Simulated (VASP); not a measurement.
CdTe: elastic constants with PBE

CdTe:

```
Cd Te
1.0
     0.00000    3.14079    3.14079
     3.14079    0.00000    3.14079
     3.14079    3.14079    0.00000
Cd Te
1 1
Direct
  0.00000 0.00000 0.00000
  0.75000 0.75000 0.75000
```

- Program: VASP 6.6.1
- Task: elastic constants
- Functional: PBE
- Potentials or basis: VASP PAW PBE potentials, release 64 (Cd, Te)
- Cutoff: 600 eV
- k mesh: 10 × 10 × 10
- Occupations: gaussian, width 0.01 eV
- Spin: no spin polarisation
- Dipole correction: no
- Ions in elastic constants: relaxed
- Further INCAR settings: ALGO = Normal; EDIFF = 1e-08; IBRION = 6; POTIM = 0.015; NSW = 1; ISIF = 3

```
Elastic constants C11, C12, C44                         : 77, 68, 14 GPa
Voigt bulk modulus                                      : 71 GPa
Highest phonon frequency at Γ, LO-TO splitting left out : 172 cm⁻¹
```

Phonon frequencies in cm⁻¹ (negative: imaginary):
| q point | frequencies |
| --- | --- |
| (0.000, 0.000, 0.000) | 0 0 0 172 172 172 |

Elastic tensor in Voigt notation (GPa, in the Cartesian axes of the cell as first typed):
```
77 68 68  0  0  0
68 77 68  0  0  0
68 68 77  0  0  0
 0  0  0 14  0  0
 0  0  0  0 14  0
 0  0  0  0  0 14
```

Clamped-ion elastic tensor (GPa):
```
77 68 68  0  0  0
68 77 68  0  0  0
68 68 77  0  0  0
 0  0  0 58  0  0
 0  0  0  0 58  0
 0  0  0  0  0 58
```

Wall time 31 min on 1 thread of Oxide Virtual Turin-like Processor (shared host), peak memory 0.56 GiB.

Note on the elastic constants: the cell is under a pressure of 8.2 GPa, the mean of the first three numbers on OUTCAR's first "in kB" line. With IBRION = 6, VASP's tables follow a convention in which the nine constants of the upper-left block (C11, C12, …, C33) lack the cell's pressure, while stability, moduli and sound speeds follow from the slopes of stress against strain, which include it. So 8.2 GPa was added to those nine, and the others, such as C44, are unchanged. That makes C11 77 GPa in place of 69, and the Voigt bulk modulus 71 GPa in place of 63.

Caveat: the cell is under stress, which shifts elastic constants.
